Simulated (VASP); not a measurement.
# Mg2Si3 (P-3m1) in VASP: further runs

The runs below take Mg2Si3 through single point, relaxation of cell and atoms, with PBE.

All numbers are computed with VASP 6.6.1; they aren't measurements. Logs are shortened: lines on timing, memory, paths and dates and some standing lists are left out, and cuts for length are marked.

**1. The cell of the first run**

The structure is trigonal, space group P-3m1 (No. 164). Conventional cell: a = 3.684 Å, b = 3.684 Å, c = 8.526 Å, α = 90.00°, β = 90.00°, γ = 120.00°. Mg (site symmetry 3m) has 7 Si at 2.80 to 2.94 Å and 6 Mg at 3.68 Å within 3.7 Å. Si (site symmetry -3m) has 6 Mg at 2.80 Å and 6 Si at 3.68 Å within 3.7 Å. Within 3.1 Å of Si (site symmetry 3m) lie 3 Si at 2.35 Å and 4 Mg at 2.89 to 2.94 Å.

**2. Single point, PBE**

INCAR reads:

```
SYSTEM = Mg2Si3
ALGO = Normal
EDIFF = 1E-6
ENCUT = 520
GGA = PE
ISIF = 2
ISMEAR = 0
LASPH = .TRUE.
LCHARG = .FALSE.
LREAL = .FALSE.
LWAVE = .FALSE.
NBANDS = 16
NELM = 100
PREC = Accurate
SIGMA = 0.1
```

KPOINTS reads:

```
k-points
0
G
  12 12 8
  0 0 0
```

POSCAR reads:

```
Mg2Si3
1.0
    3.6837097987      0.0000000000      0.0000000000
   -1.8418548993      3.1901862658      0.0000000000
    0.0000000000      0.0000000000      8.5262142044
Mg Si
2 3
Direct
    0.3333333333      0.6666666667      0.2129596365
    0.6666666667      0.3333333333      0.7870403635
    0.0000000000      0.0000000000      0.0000000000
    0.3333333333      0.6666666667      0.5582003384
    0.6666666667      0.3333333333      0.4417996616
```

Potentials or basis: VASP PAW PBE potentials, release 64 (Mg, Si).

Run with:

```
> cat potpaw_PBE.64/Mg/POTCAR potpaw_PBE.64/Si/POTCAR > POTCAR
> mpirun -np 1 vasp_std > vasp.out
```

OUTCAR:

```text
SYSTEM = Mg2Si3
   EDIFF = 1E-6
   ENCUT = 520
   GGA = PE
   ISIF = 2
   ISMEAR = 0
   LASPH = .TRUE.
   LREAL = .FALSE.
   NELM = 100
   PREC = Accurate

 ion  position               nearest neighbor table
   1  0.333  0.667  0.213-   3 2.80   3 2.80   3 2.80   5 2.89   5 2.89   5 2.89   4 2.94
   2  0.667  0.333  0.787-   3 2.80   3 2.80   3 2.80   4 2.89   4 2.89   4 2.89   5 2.94
   3  0.000  0.000  0.000-   1 2.80   2 2.80   1 2.80   2 2.80   2 2.80   1 2.80
   4  0.333  0.667  0.558-   5 2.35   5 2.35   5 2.35   2 2.89   2 2.89   2 2.89   1 2.94
   5  0.667  0.333  0.442-   4 2.35   4 2.35   4 2.35   1 2.89   1 2.89   1 2.89   2 2.94

  LATTYP: Found a hexagonal cell.
 ALAT       =     3.6837097987
 C/A-ratio  =     2.3145727189

  Lattice vectors:

 A1 = (   3.6837097987,   0.0000000000,   0.0000000000)
 A2 = (  -1.8418548993,   3.1901862658,   0.0000000000)
 A3 = (   0.0000000000,   0.0000000000,   8.5262142044)

Analysis of symmetry for initial positions (statically):
=====================================================================
 Subroutine PRICEL returns:
 Original cell was already a primitive cell.

 Routine SETGRP: Setting up the symmetry group for a
 hexagonal supercell.

 Subroutine GETGRP returns: Found 12 space group operations
 (whereof 12 operations were pure point group operations)
 out of a pool of 24 trial point group operations.

The static configuration has the point symmetry D_3d.

Analysis of symmetry for dynamics (positions and initial velocities):
=====================================================================
 Subroutine PRICEL returns:
 Original cell was already a primitive cell.

 Routine SETGRP: Setting up the symmetry group for a
 hexagonal supercell.

 Subroutine GETGRP returns: Found 12 space group operations
 (whereof 12 operations were pure point group operations)
 out of a pool of 24 trial point group operations.

The dynamic configuration has the point symmetry D_3d.

 Subroutine INISYM returns: Found 12 space group operations
 (whereof 12 operations are pure point group operations),
 and found     1 'primitive' translations

----------------------------------------------------------------------------------------

                                     Primitive cell

  volume of cell :     100.1977

  direct lattice vectors                    reciprocal lattice vectors
[... 95 lines left out ...]
   EDIFFG = 0.1E-04   stopping-criterion for IOM
   NSW    =      0    number of steps for IOM
   IBRION =     -1    ionic relax: 0-MD 1-quasi-New 2-CG
   NFREE  =      0    steps in history (QN), initial steepest desc. (CG)
   ISIF   =      2    stress and relaxation
   ISYM   =      2    0-nonsym 1-usesym 2-fastsym
   POTIM  = 0.5000    time-step for ionic-motion
   TEBEG  =    0.0;   TEEND  =   0.0 temperature during run
   PSTRESS=    0.0 pullay stress
   NELECT =      16.0000    total number of electrons
   NUPDOWN=      -1.0000    fix difference up-down
   EMIN   =  10.00;   EMAX   =-10.00  energy-range for DOS
   EFERMI =   0.00;   METHOD = LEGACY
   ISMEAR =     0;   SIGMA  =   0.10  broadening in eV -4-tet -1-fermi 0-gaus
   EFERMI_NEDOS =   21; number of points for ismear=-14 and -15
   IALGO  =     38    algorithm
   IMIX   =      4    mixing-type and parameters
     AMIX     =   0.40;   BMIX     =  1.00
     AMIX_MAG =   1.60;   BMIX_MAG =  1.00
  volume/ion in A,a.u.               =      20.04       135.23
  Fermi-wavevector in a.u.,A,eV,Ry     =   0.888169  1.678396 10.732876  0.788844
  Thomas-Fermi vector in A             =   2.009563
   LORBIT       =      0    0 simple, 1 ext, 2 COOP (PROOUT), +10 PAW based schemes
   GGA     = PE    functional components
   LHFCALC =     F    Hartree Fock is set to
   AEXX    =    0.0000 exact exchange contribution
   IVDW    =     0    specifies the selected vdW correction
   LEPSILON=     F    determine dielectric tensor
   LRPA    =     F    only Hartree local field effects (RPA)
 non-spin polarized calculation
 Gauss-broadening in eV      SIGMA  =   0.10
  energy-cutoff  :      520.00
  volume of cell :      100.20
 maximum number of plane-waves:      2724
   NGX = 13   NGY = 13   NGZ = 31

 number of electron      16.0000000 magnetization

 Free energy of the ion-electron system (eV)
  ---------------------------------------------------
  ext. energy  EPLUGINS =         0.00000000
  ---------------------------------------------------
  free energy    TOTEN  =       -18.65570235 eV

  energy without entropy =      -18.65076850  energy(sigma->0) =      -18.65323542

 E-fermi :   4.8792     XC(G=0):  -9.3141

 val. band max:        4.8686562328   @ k =   0.0000   0.1667   0.2500
 cond. band min:       4.8962990241   @ k =   0.0000   0.3333   0.2500
 fundamental gap:      0.0276427913
 Fermi energy:         4.8792388080

 k-point     1 :       0.0000    0.0000    0.0000
  band No.  band energies     occupation
      1      -6.8395      2.00000
      2      -3.9912      2.00000
      3      -1.7843      2.00000
      4       2.5370      2.00000
      5       3.4153      2.00000
      6       4.4594      2.00000
[... 433 lines left out ...]
      3      -1.3254      2.00000
      4       2.1216      2.00000
      5       2.4660      2.00000
      6       3.8076      2.00000
[... 8 lines left out ...]
     15      10.4231      0.00000
     16      10.6346      0.00000

 [... further k-points ...]

------------------------ aborting loop because EDIFF is reached ----------------------------------------

  FORCE on cell =-STRESS in cart. coord.  units (eV):
  Direction    XX          YY          ZZ          XY          YZ          ZX
  --------------------------------------------------------------------------------------
  -------------------------------------------------------------------------------------
  Total       -0.0690208     -0.0690208     -0.1287076     -0.0000000      0.0000000     -0.0000000
  in kB       -1.1036541     -1.1036541     -2.0580548     -0.0000000      0.0000000     -0.0000000
  external PRESSURE =      -1.4217877 kB  Pullay stress =       0.0000000 kB

 VOLUME and BASIS-vectors are now :
 -----------------------------------------------------------------------------
  energy-cutoff  :      520.00
  volume of cell :      100.20
      direct lattice vectors                 reciprocal lattice vectors
     3.683709799  0.000000000  0.000000000     0.271465467  0.156730660  0.000000000
    -1.841854899  3.190186266  0.000000000     0.000000000  0.313461321  0.000000000
     0.000000000  0.000000000  8.526214204     0.000000000  0.000000000  0.117285348

 POSITION                                       TOTAL-FORCE (eV/Angst)
 -----------------------------------------------------------------------------------
     -0.00000      2.12679      1.81574        -0.000000     -0.000000      0.004329
      1.84185      1.06340      6.71047         0.000000     -0.000000     -0.004329
      0.00000      0.00000      0.00000         0.000000     -0.000000     -0.000000
     -0.00000      2.12679      4.75934         0.000000     -0.000000     -0.007704
      1.84185      1.06340      3.76688        -0.000000      0.000000      0.007704
 -----------------------------------------------------------------------------------
    total drift:                               -0.000000     -0.000000      0.000000

  FREE ENERGIE OF THE ION-ELECTRON SYSTEM (eV)
  ---------------------------------------------------
  free  energy   TOTEN  =       -18.6557023483 eV

  energy  without entropy=      -18.6507684993  energy(sigma->0) =      -18.65323542
```

OSZICAR:

```text
N       E                     dE             d eps       ncg     rms          rms(c)
DAV:   1     0.225070769972E+02    0.22507E+02   -0.54968E+03  4192   0.777E+02
DAV:   2    -0.175119148602E+02   -0.40019E+02   -0.36557E+02  5664   0.107E+02
DAV:   3    -0.191942657601E+02   -0.16824E+01   -0.16708E+01  5584   0.199E+01
DAV:   4    -0.192109036351E+02   -0.16638E-01   -0.16634E-01  5400   0.258E+00
DAV:   5    -0.192111723303E+02   -0.26870E-03   -0.26869E-03  5616   0.310E-01    0.524E+00
DAV:   6    -0.187745318187E+02    0.43664E+00   -0.40106E-01  5368   0.285E+00    0.304E+00
DAV:   7    -0.186586026093E+02    0.11593E+00   -0.48794E-01  5480   0.311E+00    0.644E-01
DAV:   8    -0.186555769293E+02    0.30257E-02   -0.51383E-02  5008   0.119E+00    0.247E-01
DAV:   9    -0.186557740111E+02   -0.19708E-03   -0.25881E-03  5640   0.292E-01    0.122E-01
DAV:  10    -0.186557026174E+02    0.71394E-04   -0.52407E-04  5264   0.115E-01    0.578E-02
DAV:  11    -0.186557028111E+02   -0.19361E-06   -0.83526E-05  5336   0.517E-02    0.204E-02
DAV:  12    -0.186557023483E+02    0.46273E-06   -0.59302E-06  5464   0.124E-02
   1 F= -.18655702E+02 E0= -.18653235E+02  d E =-.493385E-02
```

Run time: 4.4 min. Hardware: 1 thread of Intel Xeon 8259CL, shared host; peak memory 0.35 GiB.

What came out:

* Free energy: -18.6557 eV
* Pressure: -0.1 GPa
* Largest force: 0.008 eV/Å
* Band gap on the k mesh: zero (bands 8 and 9 overlap by 4.19 eV)

Forces on the atoms (eV/Å):
```
Mg   0.000  0.000  0.004
Mg   0.000  0.000 -0.004
Si   0.000  0.000  0.000
Si   0.000  0.000 -0.008
Si   0.000  0.000  0.008
```

Levels at points of the mesh, in eV from the Fermi level:
```
           k point  band 6  band 7  band 8  band 9  band 10  band 11
(0.00, 0.00, 0.00)   -0.42   -0.42    2.46    2.46     2.56     3.34
(0.50, 0.00, 0.00)   -2.91   -2.20   -0.14    0.86     0.95     2.09
(0.00, 0.00, 0.50)   -0.42    1.08    2.51    2.53     2.53     3.21
(0.50, 0.00, 0.50)   -2.19   -2.04   -1.67    0.07     0.78     1.18
```

(Continued in part 2 of 2.)

The gap in the log of VASP goes by the Fermi energy; the results here count the filled bands.